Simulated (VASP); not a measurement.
Here is a VASP 6.6.1 calculation.

File INCAR:

```
SYSTEM = Ru
PREC     = Accurate       ! precision mode
ENCUT    = 400            ! plane-wave cutoff, eV
EDIFF    = 1E-6           ! SCF threshold, eV
ISMEAR   = 1              ! smearing method
SIGMA    = 0.1            ! smearing width, eV
LREAL    = .FALSE.        ! projectors in reciprocal space
LASPH    = .TRUE.         ! aspherical terms in the spheres
NELM     = 120            ! most SCF steps
ALGO     = Normal         ! electronic algorithm
ISIF     = 2              ! what is computed and relaxed
LWAVE    = .FALSE.        ! write WAVECAR
LCHARG   = .FALSE.        ! write CHGCAR
LDIPOL   = .TRUE.       
IDIPOL   = 3            
DIPOL    = 0.5 0.5 0.333
GGA      = PE             ! functional
NBANDS   = 36             ! bands
GGA_COMPAT= .FALSE.      
NELMDL   = -8
```

KPOINTS

```
Automatic mesh
0
G
  15 15 1
  0 0 0
```

File POSCAR:

```
Ru
1.0
    2.7197522494      0.0000000000      0.0000000000
   -1.3598761247      2.3553745400      0.0000000000
    0.0000000000      0.0000000000     27.5536406448
Ru
4
Direct
    0.3333333333      0.6666666667      0.2177570680
    0.6666666667      0.3333333333      0.2930066084
    0.3333333333      0.6666666667      0.3706333348
    0.6666666667      0.3333333333      0.4491767776
```

Potentials or basis: VASP PAW PBE potentials, release 64 (Ru_pv).

Command:

```sh
$ cat potpaw_PBE.64/Ru_pv/POTCAR > POTCAR
$ mpirun -np 1 vasp_std > vasp.out
```

Q: What does it give for the band gap on the k mesh?

A: Zero (bands 28 and 29 overlap by 2.28 eV).

Q: What does it give for the largest force?

A: 0.737 eV/Å.

Forces in eV/Å, atoms in the order of the input:
```
Ru   0.000  0.000 -0.030
Ru   0.000  0.000 -0.001
Ru   0.000  0.000  0.737
Ru   0.000  0.000 -0.706
```

Time and hardware: the PBE single point behind this (4 atoms in its input) took 6.6 min of wall time on one MPI rank of Intel Xeon 8481C. The host was shared with other jobs.
